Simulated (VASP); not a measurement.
# Ti12Si in VASP: notebook

The runs below take Ti12Si through single point, with PBE.

Program: VASP 6.6.1. These are calculated values, not measurements. Logs are shortened: lines on timing, memory, paths and dates and some standing lists are left out, and cuts for length are marked.

**1. The cell of the first run**

The cell holds a slab with vacuum, 13 atoms: a = 5.876 Å, b = 4.650 Å, c = 21.284 Å, α = 90.00°, β = 90.00°, γ = 90.00°.

**2. Single point, PBE**

File INCAR:

```
PREC     = Accurate       # precision mode
ENCUT    = 520            # plane-wave cutoff, eV
EDIFF    = 1E-6           # SCF threshold, eV
ISMEAR   = 0              # smearing method
SIGMA    = 0.1            # smearing width, eV
LREAL    = False          # projectors in reciprocal space
LASPH    = True           # aspherical terms in the spheres
NELM     = 100            # most SCF steps
ALGO     = Normal         # electronic algorithm
ISIF     = 2              # what is computed and relaxed
LWAVE    = False          # write WAVECAR
LCHARG   = False          # write CHGCAR
LDIPOL   = True         
IDIPOL   = 3            
DIPOL    = 0.5 0.5 0.341
GGA      = PE             # functional
NBANDS   = 86             # bands
```

File KPOINTS:

```
regular mesh
0
Gamma
  5 6 1
```

File POSCAR:

```
Ti12Si
1.0
    5.8763264169      0.0000000000      0.0000000000
    0.0000000000      4.6504654180      0.0000000000
    0.0000000000      0.0000000000     21.2842241681
Ti Si
12 1
Direct
    0.0000000000      0.7500000000      0.1879326194
    0.5000000000      0.7500000000      0.1879326194
    0.2500000000      0.2500000000      0.2277825408
    0.7500000000      0.2500000000      0.2277825408
    0.2500000000      0.7500000000      0.3074823836
    0.7500000000      0.7500000000      0.3074823836
    0.0000000000      0.2500000000      0.3461292001
    0.5000000000      0.2500000000      0.3461292001
    0.0000000000      0.7500000000      0.4220680055
    0.5000000000      0.7500000000      0.4220680055
    0.2500000000      0.2500000000      0.4596937192
    0.7500000000      0.2500000000      0.4596937192
    0.2500000000      0.5833333333      0.5355268420
```

Potentials or basis: VASP PAW PBE potentials, release 64 (Ti_sv, Si).

Started as:

```sh
> cat potpaw_PBE.64/Ti_sv/POTCAR potpaw_PBE.64/Si/POTCAR > POTCAR
> mpirun -np 1 vasp_std > vasp.out
```

OUTCAR:

```text
PREC = Accurate
   ENCUT = 520
   EDIFF = 1E-6
   ISMEAR = 0
   LREAL = False
   LASPH = True
   NELM = 100
   ISIF = 2
   GGA = PE

 ion  position               nearest neighbor table
   1  0.000  0.750  0.188-   3 2.88   4 2.88   3 2.88   4 2.88
   2  0.500  0.750  0.188-   3 2.88   4 2.88   3 2.88   4 2.88
   3  0.250  0.250  0.228-   1 2.88   2 2.88   1 2.88   2 2.88   5 2.88   5 2.88   8 2.92   7 2.92

   4  0.750  0.250  0.228-   1 2.88   2 2.88   1 2.88   2 2.88   6 2.88   6 2.88   8 2.92   7 2.92

   5  0.250  0.750  0.307-   9 2.85  10 2.85   7 2.87   8 2.87   7 2.87   8 2.87   3 2.88   3 2.88

   6  0.750  0.750  0.307-   9 2.85  10 2.85   7 2.87   8 2.87   7 2.87   8 2.87   4 2.88   4 2.88

   7  0.000  0.250  0.346-  11 2.83  12 2.83   9 2.83   9 2.83   5 2.87   5 2.87   6 2.87   6 2.87
                             3 2.92   4 2.92
   8  0.500  0.250  0.346-  11 2.83  12 2.83  10 2.83  10 2.83   5 2.87   5 2.87   6 2.87   6 2.87
                             3 2.92   4 2.92
   9  0.000  0.750  0.422-   7 2.83   7 2.83   5 2.85   6 2.85  12 2.86  11 2.86  11 2.86  12 2.86
                            13 2.93
  10  0.500  0.750  0.422-   8 2.83   8 2.83   5 2.85   6 2.85  12 2.86  11 2.86  11 2.86  12 2.86
                            13 2.93
  11  0.250  0.250  0.460-  13 2.24   8 2.83   7 2.83  10 2.86   9 2.86   9 2.86  10 2.86
  12  0.750  0.250  0.460-   7 2.83   8 2.83   9 2.86  10 2.86   9 2.86  10 2.86
  13  0.250  0.583  0.536-  11 2.24  10 2.93   9 2.93

  LATTYP: Found a simple orthorhombic cell.
 ALAT       =     4.6504654180
 B/A-ratio  =     1.2635996376
 C/A-ratio  =     4.5767944184

  Lattice vectors:

 A1 = (   0.0000000000,  -4.6504654180,   0.0000000000)
 A2 = (   5.8763264169,   0.0000000000,   0.0000000000)
 A3 = (   0.0000000000,   0.0000000000,  21.2842241681)

Analysis of symmetry for initial positions (statically):
=====================================================================
 Subroutine PRICEL returns:
 Original cell was already a primitive cell.

 Routine SETGRP: Setting up the symmetry group for a
 simple orthorhombic supercell.

 Subroutine GETGRP returns: Found  2 space group operations
 (whereof  1 operations were pure point group operations)
 out of a pool of  8 trial point group operations.

The static configuration has the point symmetry C_1 .
 The point group associated with its full space group is C_1h.

Analysis of symmetry for dynamics (positions and initial velocities):
=====================================================================
 Subroutine PRICEL returns:
 Original cell was already a primitive cell.

 Routine SETGRP: Setting up the symmetry group for a
 simple orthorhombic supercell.
[... 139 lines left out ...]
   LORBIT       =      0    0 simple, 1 ext, 2 COOP (PROOUT), +10 PAW based schemes
   GGA     = PE    functional components
   LHFCALC =     F    Hartree Fock is set to
   AEXX    =    0.0000 exact exchange contribution
   IVDW    =     0    specifies the selected vdW correction
   LEPSILON=     F    determine dielectric tensor
   LRPA    =     F    only Hartree local field effects (RPA)
 non-spin polarized calculation
 Gauss-broadening in eV      SIGMA  =   0.10
  energy-cutoff  :      520.00
  volume of cell :      581.65
 maximum number of plane-waves:     15708
 NGX is ok and might be reduce to    48

 dipolmoment           0.000000      0.000000     -0.046494 electrons x Angstroem

 number of electron     148.0000021 magnetization

 dipolmoment           0.000000      0.000000      0.143197 electrons x Angstroem

 Free energy of the ion-electron system (eV)
  ---------------------------------------------------
  ext. energy  EPLUGINS =         0.00000000
  ---------------------------------------------------
  free energy    TOTEN  =       -92.53802748 eV

  energy without entropy =      -92.43879422  energy(sigma->0) =      -92.48841085

 E-fermi :   0.7350     XC(G=0):  -5.4028

 val. band max:        0.7174106276   @ k =   0.4000   0.3333   0.0000
 cond. band min:       0.7383113943   @ k =   0.2000   0.5000   0.0000
 fundamental gap:      0.0209007667
 Fermi energy:         0.7350201788

 k-point     1 :       0.0000    0.0000    0.0000
  band No.  band energies     occupation
      1     -56.3205      2.00000
      2     -56.3025      2.00000
      3     -56.2757      2.00000
      4     -56.1153      2.00000
      5     -56.0501      2.00000
      6     -56.0489      2.00000
[... 1057 lines left out ...]
     85       1.1855      0.00000
     86       1.3100      0.00000

------------------------ aborting loop because EDIFF is reached ----------------------------------------

 vacuum level on the upper side and lower side of the slab       (xc-potential included)         0.321        -0.580

  FORCE on cell =-STRESS in cart. coord.  units (eV):
  Direction    XX          YY          ZZ          XY          YZ          ZX
  --------------------------------------------------------------------------------------
  -------------------------------------------------------------------------------------
  Total       -5.6600058     -2.1111608     -1.7643608      0.0000000      4.7186186      0.0000000
  in kB      -15.5907606     -5.8152950     -4.8600175      0.0000000     12.9976639      0.0000000
  external PRESSURE =      -8.7553577 kB  Pullay stress =       0.0000000 kB

 VOLUME and BASIS-vectors are now :
 -----------------------------------------------------------------------------
  energy-cutoff  :      520.00
  volume of cell :      581.65
      direct lattice vectors                 reciprocal lattice vectors
     5.876326417  0.000000000  0.000000000     0.170174345  0.000000000  0.000000000
     0.000000000  4.650465418  0.000000000     0.000000000  0.215032241  0.000000000
     0.000000000  0.000000000 21.284224168     0.000000000  0.000000000  0.046983155

 POSITION                                       TOTAL-FORCE (eV/Angst)
 -----------------------------------------------------------------------------------
      0.00000      3.48785      4.00000        -0.022332      0.019684      0.329121
      2.93816      3.48785      4.00000         0.022332      0.019684      0.329121
      1.46908      1.16262      4.84817         0.000000     -0.006699      0.079885
      4.40724      1.16262      4.84817         0.000000     -0.023094      0.090592
      1.46908      3.48785      6.54452         0.000000     -0.046152     -0.369359
      4.40724      3.48785      6.54452         0.000000     -0.007563     -0.592521
      0.00000      1.16262      7.36709        -0.131503     -0.013028     -0.140975
      2.93816      1.16262      7.36709         0.131503     -0.013028     -0.140975
      0.00000      3.48785      8.98339         0.069734     -0.317875      0.517671
      2.93816      3.48785      8.98339        -0.069734     -0.317875      0.517671
      1.46908      1.16262      9.78422         0.000000     -2.184135     -1.244787
      4.40724      1.16262      9.78422         0.000000      0.378866      0.629308
      1.46908      2.71277     11.39827         0.000000      2.511216     -0.004751
 -----------------------------------------------------------------------------------
    total drift:                                0.000000      0.000042      0.000909

  FREE ENERGIE OF THE ION-ELECTRON SYSTEM (eV)
  ---------------------------------------------------
  free  energy   TOTEN  =       -92.5380274848 eV

  energy  without entropy=      -92.4387942202  energy(sigma->0) =      -92.48841085

 vacuum level on the upper side and lower side of the slab         5.314         4.377
```

OSZICAR:

```text
N       E                     dE             d eps       ncg     rms          rms(c)
DAV:   1     0.190379173603E+04    0.19038E+04   -0.79617E+04  2376   0.174E+03
DAV:   2     0.174021368941E+03   -0.17298E+04   -0.17043E+04  2088   0.562E+02
DAV:   3    -0.507759920185E+02   -0.22480E+03   -0.21861E+03  3304   0.178E+02
[... 30 lines left out ...]
DAV:  34    -0.925380161632E+02   -0.21902E-04   -0.40746E-06  1800   0.958E-03    0.328E-03
DAV:  35    -0.925380232211E+02   -0.70579E-05   -0.10336E-06  1416   0.655E-03    0.227E-03
DAV:  36    -0.925380252243E+02   -0.20032E-05   -0.32493E-07  1288   0.269E-03    0.186E-03
DAV:  37    -0.925380267319E+02   -0.15075E-05   -0.19714E-07  1288   0.225E-03    0.131E-03
DAV:  38    -0.925380274848E+02   -0.75296E-06   -0.16453E-07  1264   0.172E-03
   1 F= -.92538027E+02 E0= -.92488411E+02  d E =-.992333E-01
```

Run time: 23 min. Hardware: 1 thread of Intel Xeon 6975P-C (Granite Rapids), shared host; peak memory 0.8 GiB.

Results:

```
Free energy            : -92.5380 eV
Largest force          : 2.514 eV/Å
Band gap on the k mesh : zero (bands 74 and 75 overlap by 0.26 eV)
```

Forces in eV/Å, atoms in the order of the input:
```
Ti  -0.022  0.020  0.329
Ti   0.022  0.020  0.329
Ti   0.000 -0.007  0.080
Ti   0.000 -0.023  0.091
Ti   0.000 -0.046 -0.369
Ti   0.000 -0.008 -0.593
Ti  -0.132 -0.013 -0.141
Ti   0.132 -0.013 -0.141
Ti   0.070 -0.318  0.518
Ti  -0.070 -0.318  0.518
Ti   0.000 -2.184 -1.245
Ti   0.000  0.379  0.629
Si   0.000  2.511 -0.005
```

**3. Single point, PBE**

File INCAR:

```
ALGO = Normal
DIPOL = 0.5 0.5 0.343
EDIFF = 1E-6
ENCUT = 520
GGA = PE
IDIPOL = 3
ISIF = 2
ISMEAR = 0
LASPH = True
LCHARG = True
LDIPOL = True
LELF = True
LREAL = False
LVACPOTAV = True
LVHAR = True
LWAVE = False
NBANDS = 86
NELM = 80
PREC = Accurate
SIGMA = 0.1
```

File KPOINTS:

```
k-points
0
Gamma
  5 6 1
```

POSCAR, as its differences from that of step 2:

```diff
@@ -20,2 +20,2 @@
     0.7500000000      0.2500000000      0.4596937192
-    0.2500000000      0.5833333333      0.5355268420
+    0.4166666667      0.2500000000      0.5590910730
```

Potentials or basis: VASP PAW PBE potentials, release 64 (Ti_sv, Si).

Started as:

```sh
> cat potpaw_PBE.64/Ti_sv/POTCAR potpaw_PBE.64/Si/POTCAR > POTCAR
> mpirun -np 1 vasp_std > vasp.out
```

Wall time 23 min (1 thread of Intel Xeon 6975P-C (Granite Rapids), shared host); peak memory 0.81 GiB.

Results (log left out):

| Quantity | Value |
| --- | --- |
| Free energy | -91.5080 eV |
| Largest force | 1.443 eV/Å |
| Band gap on the k mesh | zero (bands 74 and 75 overlap by 0.22 eV) |

Forces in eV/Å, atoms in the order of the input:
```
Ti  -0.001  0.000  0.280
Ti   0.029  0.000  0.272
Ti  -0.012  0.000  0.127
Ti  -0.047  0.000  0.112
Ti   0.031  0.000 -0.342
Ti  -0.005  0.000 -0.438
Ti   0.095  0.000 -0.072
Ti  -0.020  0.000 -0.231
Ti  -0.094  0.000 -0.194
Ti   0.228  0.000  0.792
Ti  -0.093  0.000 -1.288
Ti  -1.061  0.000  0.978
Si   0.950  0.000  0.005
```

Levels at points of the mesh, in eV from the Fermi level:
| k point | band 69 | band 70 | band 71 | band 72 | band 73 | band 74 | band 75 | band 76 | band 77 | band 78 |
| --- | --- | --- | --- | --- | --- | --- | --- | --- | --- | --- |
| (0.00, 0.00, 0.00) | -0.60 | -0.54 | -0.36 | -0.15 | 0.07 | 0.15 | 0.33 | 0.34 | 0.47 | 0.55 |
| (0.00, 0.50, 0.00) | -0.64 | -0.48 | -0.35 | -0.09 | -0.06 | 0.05 | 0.20 | 0.30 | 0.33 | 0.34 |

(Part 1 of 2 ends here.)

The gap in the log of VASP goes by the Fermi energy; the results here count the filled bands.